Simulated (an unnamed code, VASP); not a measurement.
One calculation of CuO, two programs

INCAR

```
SYSTEM = CuO
ALGO = Normal
EDIFF = 1E-6
ENCUT = 520
GGA = PE
ISIF = 2
ISMEAR = -1
LASPH = .TRUE.
LCHARG = .FALSE.
LREAL = .FALSE.
LWAVE = .FALSE.
NBANDS = 25
NELM = 60
PREC = Accurate
SIGMA = 0.05
```

The input KPOINTS:

```
k-points
0
G
  3 3 2
  0 0 0
```

POSCAR

```
CuO
1.0
    2.3446497600     -1.7133998200      0.0000000000
    2.3446497600      1.7133998200      0.0000000000
   -0.8605499100      0.0000000000      5.0594394800
Cu O
2 2
Direct
    0.0032000000      0.4968000000      0.0000000000
    0.4968000000      0.0032000000      0.5000000000
    0.5714000000      0.4056000000      0.2537000000
    0.4056000000      0.5714000000      0.7537000000
```

The input input.yaml:

```yaml
crystal:
  lattice:
    - [2.34464976, -1.71339982, 0.0]
    - [2.34464976, 1.71339982, 0.0]
    - [-0.86054991, 0.0, 5.05943948]
  atoms:
    - { symbol: Cu, position: [0.0032, 0.4968, 0.0] }
    - { symbol: Cu, position: [0.4968, 0.0032, 0.5] }
    - { symbol: O, position: [0.5714, 0.4056, 0.2537] }
    - { symbol: O, position: [0.4056, 0.5714, 0.7537] }
hamiltonian:
  xc: pbe
  pseudopotentials: { kind: paw }
kpoints:
  mp_grid: { grid: [3, 3, 2] }
scf:
  occupations: { method: fermi_dirac, width: 0.05 }
output:
  forces: true
  stress: true
  eigenvalues: true
  write_density: true
  write_potential: true
  elf: true
  volumetric_format: npy
```

Alike in both runs: task single point; functional PBE; k mesh 3 × 3 × 2; occupations fermi-dirac, width 0.05 eV; no spin polarisation.

```csv
,VASP,unnamed code
version,VASP 6.6.1,unnamed code
potentials or method,"VASP PAW PBE potentials, release 64 (Cu, O)",unnamed-code PAW
plane-wave cutoff (eV),520,420
valence electrons in the cell,34,50
```

The unnamed code gave:

| Quantity | Value |
| --- | --- |
| gap on the k mesh at the Fermi level (eV) | none |
| pressure (GPa) | 5.5 |
| traceless stress, the component that is largest in VASP (GPa) | -2.01 |
| rms of the force components (eV/Å) | 0.469 |

**Question.** Estimate VASP's values.

**Answer.** gap on the k mesh at the Fermi level (eV): none; pressure (GPa): 6.1; traceless stress, the component that is largest in VASP (GPa): -1.75; rms of the force components (eV/Å): 0.477.

Atom by atom the forces differ by 0.024 eV/Å (rms over components). A gap of «none» marks a metal or a gap that the smearing closes. VASP's potentials hold 34 valence electrons a cell and the unnamed code's 50, so a difference there can come from the potentials and not from the codes.

The k mesh is coarse, so the values compare programs but aren't converged.

How long it took:

|  | VASP | unnamed code |
| --- | --- | --- |
| wall time | not given | 0.67 s |
| run on | 1 core | 2 threads |
| processor | AMD EPYC 9R45 (Zen 5) | Arm Neoverse V2 |
| launch command | `mpirun -np 1 vasp_std > vasp.out` | `dft run input.yaml --threads 2 --pin off --max-ram 5632MiB --backend cpu --events-out ev --progress --plain --runs-dir out` |

Each time is that of a single run on a host shared with other jobs, which can slow it. A time includes anything else that the run computed. The unnamed code was a development build.
